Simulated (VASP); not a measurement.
# Al16O24F (a cell with a defect) in VASP: notebook

The runs below take Al16O24F (a cell with a defect) through single point, with PBE.

Everything below comes from runs of VASP 6.6.1. Logs are shortened: lines on timing, memory, paths and dates and some standing lists are left out, and cuts for length are marked.

## 1. The cell of the first run

The cell holds a defect, 41 atoms: a = 5.181 Å, b = 10.361 Å, c = 10.361 Å, α = 55.29°, β = 55.29°, γ = 55.29°.

## 2. Single point, PBE

File INCAR:

```
PREC = Accurate
ENCUT = 520
EDIFF = 1E-6
ISMEAR = -1
SIGMA = 0.01
LREAL = Auto
LASPH = True
NELM = 120
ALGO = Normal
ISIF = 2
LWAVE = False
LCHARG = True
GGA = PE
LELF = True
LVHAR = True
NELECT = 198.0
NBANDS = 126
GGA_COMPAT = False
```

File KPOINTS:

```
Automatic mesh
0
Gamma
  1 1 1
  0.25 0.25 0.25
```

File POSCAR:

```
Al16O24F
1.0
    2.4039417622      1.3879164235      4.3742070937
   -4.8078835245      2.7758328471      8.7484141875
    0.0000000000     -5.5516656942      8.7484141875
Al O F
16 24 1
Direct
    0.6424162940      0.3180695815      0.3363943932
    0.8540525639      0.4181468350      0.4380854985
    0.1490232752      0.0669036182      0.0816021818
    0.3373780092      0.1715160425      0.1887302980
    0.6365812596      0.3118335726      0.8369640279
    0.8278822519      0.4023350653      0.9564487765
    0.1355522906      0.0692345793      0.5876871062
    0.3447685522      0.1705127151      0.6865028735
    0.6784136072      0.8235967853      0.3155319455
    0.8220560874      0.9354553131      0.4306335435
    0.1356479362      0.5682043904      0.0907765525
    0.3556859508      0.6689412379      0.1838625332
    0.6323717351      0.8290024173      0.8387021840
    0.8551348739      0.9200038760      0.9375761192
    0.1575433106      0.5481081091      0.5800680856
    0.3879698502      0.6681855991      0.6956626613
    0.4348009480      0.0245838682      0.3866858751
    0.9304380907      0.1257250523      0.2844476307
    0.0493816484      0.3690248184      0.2347042041
    0.7406709496      0.2120864773      0.0406530977
    0.2447954113      0.2720232602      0.4860379259
    0.5433072088      0.4628909237      0.1423079192
    0.4412692230      0.0253614219      0.8823305027
    0.9418228105      0.1177180353      0.7894341101
    0.0414388453      0.3686927768      0.7394318061
    0.7431459506      0.2154512152      0.5398459669
    0.2376164595      0.2723349887      0.9839026961
    0.5555743396      0.4577666698      0.6401694897
    0.4461512848      0.5217289600      0.3830301587
    0.9449099581      0.6176387771      0.2891068992
    0.0497320462      0.8743473933      0.2193510360
    0.7436448715      0.7191159088      0.0411099308
    0.2700156294      0.8124083101      0.4082334069
    0.5513810812      0.9722637881      0.1292134509
    0.4336688549      0.5179346430      0.8931853157
    1.1372162465      0.7270231335      0.5866950864
    0.0559519480      0.8655607455      0.7396032123
    0.7555429602      0.7153288287      0.5307316177
    0.2505889114      0.7710889071      0.9825523084
    0.5496120658      0.9654087967      0.6370521237
    0.8837010554      0.6036614051     -0.1599970385
```

Potentials or basis: VASP PAW PBE potentials, release 64 (Al, O, F).

The run is started by

```
> cat potpaw_PBE.64/Al/POTCAR potpaw_PBE.64/O/POTCAR potpaw_PBE.64/F/POTCAR > POTCAR
> mpirun -np 1 vasp_std > vasp.out
```

OUTCAR:

```text
PREC = Accurate
   ENCUT = 520
   EDIFF = 1E-6
   ISMEAR = -1
   LREAL = Auto
   LASPH = True
   NELM = 120
   ISIF = 2
   GGA = PE
   NELECT = 198.0

 ion  position               nearest neighbor table
   1  0.642  0.318  0.336-  18 1.85  22 1.85  21 1.87  29 1.97  26 1.98  19 1.98   2 2.69   4 2.79
                             8 2.81  12 2.81   6 3.15  10 3.16   2 3.22  15 3.34
   2  0.854  0.418  0.438-  21 1.85  28 1.87  30 1.88  19 1.98  26 2.00  29 2.01   1 2.69  15 2.77
                            11 2.78   7 2.79   1 3.22   5 3.24   9 3.31
   3  0.149  0.067  0.082-  31 1.84  23 1.86  20 1.89  34 1.96  27 1.97  18 2.01   4 2.68   6 2.70
                            10 2.80  14 2.82   8 3.23  12 3.25   4 3.31
   4  0.337  0.172  0.189-  19 1.86  20 1.87  17 1.88  18 1.97  34 1.98  27 1.99   3 2.68   1 2.79
                             9 2.80   5 2.81  11 3.25   7 3.26   3 3.31
   5  0.637  0.312  0.837-  28 1.83  24 1.85  27 1.85  20 2.00  25 2.02  35 2.04   6 2.68   4 2.81
                             8 2.83  16 2.83  14 3.18   2 3.24   6 3.30
   6  0.828  0.402  0.956-  41 1.82  22 1.83  27 1.84  20 1.86  35 1.97  25 2.01   5 2.68   3 2.70
                            11 2.79  15 3.01   1 3.15   5 3.30
   7  0.136  0.069  0.588-  26 1.86  17 1.89  37 1.89  24 1.97  21 2.00  40 2.00   8 2.67  10 2.75
                             2 2.79  14 2.80  16 3.23   8 3.24   4 3.26
   8  0.345  0.171  0.687-  23 1.86  26 1.87  25 1.90  21 1.95  24 1.97  40 1.99   7 2.67  13 2.75
                             1 2.81   5 2.83  15 3.07   3 3.23   7 3.24
   9  0.678  0.824  0.316-  33 1.80  31 1.83  30 1.85  34 1.85  38 2.01  17 2.04  10 2.62  12 2.72
                             4 2.80  16 3.03  14 3.11   2 3.31
  10  0.822  0.935  0.431-  18 1.84  33 1.85  40 1.87  17 1.88  38 2.05  31 2.09  36 2.23   9 2.62
                             7 2.75   3 2.80  15 3.09   1 3.16  13 3.35
  11  0.136  0.568  0.091-  19 1.86  32 1.87  35 1.88  30 1.94  22 1.98  39 2.00  12 2.66   2 2.78
                             6 2.79  14 2.82  16 3.19  12 3.20   4 3.25
  12  0.356  0.669  0.184-  32 1.85  29 1.87  31 1.89  39 1.97  22 1.97  30 2.00  11 2.66   9 2.72
                            13 2.78   1 2.81  11 3.20  15 3.21   3 3.25
  13  0.632  0.829  0.839-  39 1.86  40 1.87  23 1.89  41 1.92  32 1.98  37 1.99  14 2.64  36 2.64
                             8 2.75  12 2.78  16 3.01  14 3.20  10 3.35
  14  0.855  0.920  0.938-  34 1.85  24 1.85  39 1.86  37 1.96  32 1.98  23 2.03  13 2.64   7 2.80
                            11 2.82   3 2.82   9 3.11   5 3.18  13 3.20
  15  0.158  0.548  0.580-  29 1.78  25 1.79  36 1.83  38 1.92  28 2.03  41 2.47  33 2.47   2 2.77
                             6 3.01  16 3.07   8 3.07  16 3.08  10 3.09  12 3.21   1 3.34
  16  0.388  0.668  0.696-  35 1.78  38 1.79  36 1.82  37 1.87  28 2.13  41 2.43   5 2.83  13 3.01
                             9 3.03  15 3.07  15 3.08  11 3.19   7 3.23
  17  0.435  0.025  0.387-   4 1.88  10 1.88   7 1.89   9 2.04
  18  0.930  0.126  0.284-  10 1.84   1 1.85   4 1.97   3 2.01
  19  0.049  0.369  0.235-   4 1.86  11 1.86   2 1.98   1 1.98
  20  0.741  0.212  0.041-   6 1.86   4 1.87   3 1.89   5 2.00
  21  0.245  0.272  0.486-   2 1.85   1 1.87   8 1.95   7 2.00
  22  0.543  0.463  0.142-   6 1.83   1 1.85  12 1.97  11 1.98
[... 11 lines left out ...]
  34  0.551  0.972  0.129-  14 1.85   9 1.85   3 1.96   4 1.98
  35  0.434  0.518  0.893-  16 1.78  11 1.88   6 1.97   5 2.04
  36  0.137  0.727  0.587-  33 1.43  16 1.82  15 1.83  10 2.23  13 2.64
  37  0.056  0.866  0.740-  16 1.87   7 1.89  14 1.96  13 1.99
  38  0.756  0.715  0.531-  16 1.79  15 1.92   9 2.01  10 2.05
  39  0.251  0.771  0.983-  14 1.86  13 1.86  12 1.97  11 2.00
  40  0.550  0.965  0.637-  10 1.87  13 1.87   8 1.99   7 2.00
  41  0.884  0.604  0.840-   6 1.82  13 1.92  16 2.43  15 2.47

  LATTYP: Found a base centered monoclinic cell.
 ALAT       =    14.1357249094
 B/A-ratio  =     0.6802457681
 C/A-ratio  =     0.3664920514
 COS(beta)  =    -0.1016821369

  Lattice vectors:

 A1 = (   7.2118252867,  -1.3879164236,  -4.3742070938)
 A2 = (   2.4039417622,   6.9395821177,  -4.3742070938)
 A3 = (   2.4039417622,   1.3879164235,   4.3742070937)

Analysis of symmetry for initial positions (statically):
=====================================================================
 Subroutine PRICEL returns:
 Original cell was already a primitive cell.

 Routine SETGRP: Setting up the symmetry group for a
 base centered monoclinic supercell.

 Subroutine GETGRP returns: Found  1 space group operations
 (whereof  1 operations were pure point group operations)
 out of a pool of  4 trial point group operations.

The static configuration has the point symmetry C_1 .

Analysis of symmetry for dynamics (positions and initial velocities):
=====================================================================
 Subroutine PRICEL returns:
 Original cell was already a primitive cell.

[... 117 lines left out ...]

Automatic generation of k-mesh.
 Grid dimensions read from file:
 generate k-points for:    1    1    1

 Generating k-lattice:

  Cartesian coordinates                     Fractional coordinates (reciprocal lattice)
     0.207991728  0.120084080  0.076204287     1.000000000  0.000000000  0.000000000
    -0.103995864  0.060042040  0.038102144     0.000000000  1.000000000 -0.000000000
    -0.000000000 -0.120084080  0.038102144    -0.000000000 -0.000000000  1.000000000

  Length of vectors
     0.251967931  0.125983966  0.125983966

  Shift w.r.t. Gamma in fractional coordinates (k-lattice)
     0.250000000  0.250000000  0.250000000

 Subroutine IBZKPT returns following result:
 ===========================================

 Found      1 irreducible k-points:

 Following reciprocal coordinates:
            Coordinates               Weight
  0.250000  0.250000  0.250000      2.000000
   k-points           NKPTS =      1   k-points in BZ     NKDIM =      1   number of bands    NBANDS=    126
   number of dos      NEDOS =    301   number of ions     NIONS =     41
   total plane-waves  NPLWV = 256000
   dimension x,y,z NGX =    40 NGY =   80 NGZ =   80
   dimension x,y,z NGXF=    80 NGYF=  160 NGZF=  160
   ions per type =              16  24   1
   NGX,Y,Z   is equivalent  to a cutoff of  12.84, 12.84, 12.84 a.u.
   NGXF,Y,Z  is equivalent  to a cutoff of  25.67, 25.67, 25.67 a.u.
 SYSTEM =  unknown system
   PREC   = accura    normal or accurate (medium, high low for compatibility)
   ISTART =      0    job   : 0-new  1-cont  2-samecut
   ICHARG =      2    charge: 1-file 2-atom 10-const
   ISPIN  =      1    spin polarized calculation?
   LNONCOLLINEAR =      F non collinear calculations
   LSORBIT =      F    spin-orbit coupling
   LASPH  =      T    aspherical Exc in radial PAW
   ENCUT  =  520.0 eV  38.22 Ry    6.18 a.u.   9.63 19.27 19.27*2*pi/ulx,y,z
   NELM   =    120;   NELMIN=  2; NELMDL= -5     # of ELM steps
   EDIFF  = 0.1E-05   stopping-criterion for ELM
   LREAL  =      T    real-space projection
   EDIFFG = 0.1E-04   stopping-criterion for IOM
   NSW    =      0    number of steps for IOM
   IBRION =     -1    ionic relax: 0-MD 1-quasi-New 2-CG
   NFREE  =      0    steps in history (QN), initial steepest desc. (CG)
   ISIF   =      2    stress and relaxation
   ISYM   =      2    0-nonsym 1-usesym 2-fastsym
   POTIM  = 0.5000    time-step for ionic-motion
   TEBEG  =    0.0;   TEEND  =   0.0 temperature during run
   PSTRESS=    0.0 pullay stress
   NELECT =     198.0000    total number of electrons
   NUPDOWN=      -1.0000    fix difference up-down
   EMIN   =  10.00;   EMAX   =-10.00  energy-range for DOS
   EFERMI =   0.00;   METHOD = LEGACY
   ISMEAR =    -1;   SIGMA  =   0.01  broadening in eV -4-tet -1-fermi 0-gaus
   EFERMI_NEDOS =   21; number of points for ismear=-14 and -15
   IALGO  =     38    algorithm
   IMIX   =      4    mixing-type and parameters
     AMIX     =   0.40;   BMIX     =  1.00
     AMIX_MAG =   1.60;   BMIX_MAG =  1.00
  volume/ion in A,a.u.               =       8.54        57.65
  Fermi-wavevector in a.u.,A,eV,Ry     =   1.353622  2.557974 24.929839  1.832291
  Thomas-Fermi vector in A             =   2.480862
   LORBIT       =      0    0 simple, 1 ext, 2 COOP (PROOUT), +10 PAW based schemes
   GGA     = PE    functional components
   LHFCALC =     F    Hartree Fock is set to
   AEXX    =    0.0000 exact exchange contribution
   IVDW    =     0    specifies the selected vdW correction
   LEPSILON=     F    determine dielectric tensor
   LRPA    =     F    only Hartree local field effects (RPA)
 non-spin polarized calculation
  energy-cutoff  :      520.00
  volume of cell :      350.27
 maximum number of plane-waves:      9444
 NGX is ok and might be reduce to    40

 number of electron     197.9999997 magnetization

 Free energy of the ion-electron system (eV)
  ---------------------------------------------------
  ext. energy  EPLUGINS =         0.00000000
  ---------------------------------------------------
  free energy    TOTEN  =      -306.05337987 eV

  energy without entropy =     -306.05337987  energy(sigma->0) =     -306.05337987

 E-fermi :   6.6994     XC(G=0): -11.6036

 val. band max:        6.4577464129   @ k =   0.2500   0.2500   0.2500
 cond. band min:      11.5129750735   @ k =   0.2500   0.2500   0.2500
 fundamental gap:      5.0552286606
 Fermi energy:         6.6994395862

 k-point     1 :       0.2500    0.2500    0.2500
  band No.  band energies     occupation
      1     -17.5551      2.00000
      2     -16.0025      2.00000
      3     -12.7635      2.00000
      4     -11.9332      2.00000
      5     -11.9138      2.00000
      6     -11.8601      2.00000
[... 103 lines left out ...]
    110      15.6124      0.00000
    111      15.9047      0.00000
 [bands above 111 left out]

------------------------ aborting loop because EDIFF is reached ----------------------------------------

  FORCE on cell =-STRESS in cart. coord.  units (eV):
  Direction    XX          YY          ZZ          XY          YZ          ZX
  --------------------------------------------------------------------------------------
  -------------------------------------------------------------------------------------
  Total        5.2571215     11.1649356      3.6958026     -1.2567007      0.6717942      0.4083181
  in kB       24.0469921     51.0703656     16.9052467     -5.7483685      3.0729039      1.8677184
  external PRESSURE =      30.6742015 kB  Pullay stress =       0.0000000 kB

 VOLUME and BASIS-vectors are now :
 -----------------------------------------------------------------------------
  energy-cutoff  :      520.00
  volume of cell :      350.27
      direct lattice vectors                 reciprocal lattice vectors
     2.403941762  1.387916424  4.374207094     0.207991728  0.120084080  0.076204287
    -4.807883525  2.775832847  8.748414187    -0.103995864  0.060042040  0.038102144
     0.000000000 -5.551665694  8.748414187    -0.000000000 -0.120084080  0.038102144

 POSITION                                       TOTAL-FORCE (eV/Angst)
 -----------------------------------------------------------------------------------
      0.01509     -0.09302      8.53558         0.000160      0.001051     -0.006933
      0.04269     -0.08604     11.22648        -0.002351      0.005582      0.007148
      0.03658     -0.06048      1.95105         0.007392     -0.004724     -0.007656
     -0.01359     -0.10342      4.62735         0.007442      0.000498      0.003921
      0.03104     -2.89743     12.83470         0.003431     -0.007409     -0.008189
      0.05580     -3.04404     15.50853         0.014987     -0.015215     -0.002487
[... 33 lines left out ...]
     -3.32034     -0.09407     16.42311         0.005716      0.001129     -0.003203
     -0.77797     -1.76125     16.49527        -0.004047      0.019009      0.005962
 -----------------------------------------------------------------------------------
    total drift:                               -0.015682     -0.007908      0.010387

  FREE ENERGIE OF THE ION-ELECTRON SYSTEM (eV)
  ---------------------------------------------------
  free  energy   TOTEN  =      -306.0533798700 eV

  energy  without entropy=     -306.0533798700  energy(sigma->0) =     -306.05337987
```

Wall time 2.5 min (1 thread of Intel Xeon 8481C, shared host); peak memory 0.54 GiB.

What came out:

| Quantity | Value |
| --- | --- |
| Free energy | -306.0534 eV |
| Largest force | 0.270 eV/Å |

Forces on the atoms (eV/Å):
```
Al   0.000  0.001 -0.007
Al  -0.002  0.006  0.007
Al   0.007 -0.005 -0.008
Al   0.007  0.000  0.004
Al   0.003 -0.007 -0.008
Al   0.015 -0.015 -0.002
Al   0.001  0.000 -0.011
Al  -0.001 -0.003  0.008
Al  -0.006 -0.004 -0.020
Al   0.012  0.003  0.009
Al   0.000  0.004 -0.012
Al  -0.001 -0.010  0.015
Al   0.002  0.013 -0.008
Al  -0.005  0.001  0.007
Al  -0.014  0.005  0.004
Al  -0.018 -0.009 -0.009
O   -0.009 -0.002 -0.002
O   -0.004  0.002  0.002
O    0.004  0.004  0.000
O    0.000 -0.006 -0.007
O   -0.001  0.004  0.001
O   -0.003  0.003  0.000
O   -0.008  0.000  0.005
O   -0.004 -0.002  0.002
O   -0.001 -0.007 -0.001
O   -0.004 -0.001  0.002
O   -0.003  0.010  0.003
O    0.000 -0.002  0.003
O    0.000 -0.004 -0.003
O   -0.002 -0.007  0.002
O    0.004  0.010  0.003
O    0.005 -0.004 -0.001
O   -0.020  0.256 -0.028
O    0.000  0.005  0.001
O    0.004  0.000  0.006
O    0.032 -0.265  0.039
O    0.002  0.002  0.003
O    0.002  0.003 -0.001
O    0.003  0.002 -0.004
O    0.006  0.001 -0.003
F   -0.004  0.019  0.006
```

Caveat: the k points lie up to 1.22 Å⁻¹ apart, too coarse for converged energies, forces and pressures; the cell carries a net charge on a neutralising background, which shifts energy and pressure; the cell is charged against a uniform background, so pressure and absolute levels hang on convention.

[end of part 1 of 2]
